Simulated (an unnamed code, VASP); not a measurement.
CdTe in VASP and in the unnamed code

INCAR

```
PREC = Accurate
ENCUT = 520
EDIFF = 1E-6
ISMEAR = -1
SIGMA = 0.05
LREAL = False
LASPH = True
NELM = 80
ALGO = Normal
ISIF = 2
LWAVE = False
LCHARG = True
GGA = PS
LELF = True
LVHAR = True
NBANDS = 26
```

The input KPOINTS:

```
Automatic mesh
0
Gamma
  9 9 6
```

The input POSCAR:

```
CdTe
1.0
    3.0652910000     -3.0946090000      0.0000000000
    3.0652910000      3.0946090000      0.0000000000
    0.0000000000      0.0000000000      6.2733715600
Cd Te
2 2
Direct
    0.2770300000      0.7229700000      0.7500000000
    0.7229700000      0.2770300000      0.2500000000
    0.7661370000      0.2338630000      0.7500000000
    0.2338630000      0.7661370000      0.2500000000
```

Input for the unnamed code:

```yaml
crystal:
  lattice:
    - [3.065291, -3.094609, 0.0]
    - [3.065291, 3.094609, 0.0]
    - [0.0, 0.0, 6.27337156]
  atoms:
    - { symbol: Cd, position: [0.27703, 0.72297, 0.75] }
    - { symbol: Cd, position: [0.72297, 0.27703, 0.25] }
    - { symbol: Te, position: [0.766137, 0.233863, 0.75] }
    - { symbol: Te, position: [0.233863, 0.766137, 0.25] }
kpoints:
  mp_grid: { grid: [9, 9, 6] }
  band_path:
    path:
      - [0.0, 0.0, 0.0]
      - [-0.5, 0.5, 0.0]
      - [-0.4952854913, 0.5047145087, 0.0]
      - [0.4952854913, 0.4952854913, 0.0]
      - [0.0, 0.0, 0.0]
      - [0.0, 0.0, 0.5]
      - [0.4952854913, 0.4952854913, 0.5]
      - [-0.4952854913, 0.5047145087, 0.5]
      - [-0.5, 0.5, 0.5]
    npoints: 5
scf:
  occupations: { method: fermi_dirac, width: 0.05 }
hamiltonian:
  xc: pbesol
  pseudopotentials: { kind: all_electron, lapw: { basis_error: 0.001 } }
output:
  forces: true
  stress: true
  eigenvalues: true
```

Change from the starting cell: zz strain of +3 %.

Alike in both runs: task single point; functional PBEsol; k mesh 9 × 9 × 6; occupations fermi-dirac, width 0.05 eV; no spin polarisation.

```csv
,VASP,unnamed code
version,VASP 6.6.1,unnamed code
potentials or method,"VASP PAW PBE potentials, release 64 (Cd, Te), cutoff 520 eV","all-electron LAPW, scalar-relativistic"
```

|  | VASP | unnamed code | unnamed code less VASP |
| --- | --- | --- | --- |
| pressure (GPa) | -4.1 | -4.3 | -0.15 |
| traceless stress, the component that is largest in VASP (GPa) | -0.44 | -0.42 | +0.022 |
| rms of the force components (eV/Å) | 0.036 | 0.037 | +0.0011 |

VASP's potentials were made for PBE, not for PBEsol. Atom by atom the forces differ by 0.003 eV/Å (rms over components). The unnamed code ran all-electron here, and VASP with PAW potentials.

Spin-orbit coupling is off throughout.

Cost of the runs:

|  | VASP | unnamed code |
| --- | --- | --- |
| wall time | not given | 135 s |
| run on | 1 core | 1 thread |
| processor | Intel Xeon 6975P-C (Granite Rapids) | Arm Neoverse V1 |
| launch command | `mpirun -np 1 vasp_std > vasp.out` | `dft run input.yaml --threads 1 --pin off --max-ram 6144MiB --backend cpu --events-out ev --progress --plain --runs-dir out` |

Each run was timed once on a host shared with other jobs, which can slow it. A time includes anything else that the run computed. The unnamed code was a development build. These times show the scale of the cost.
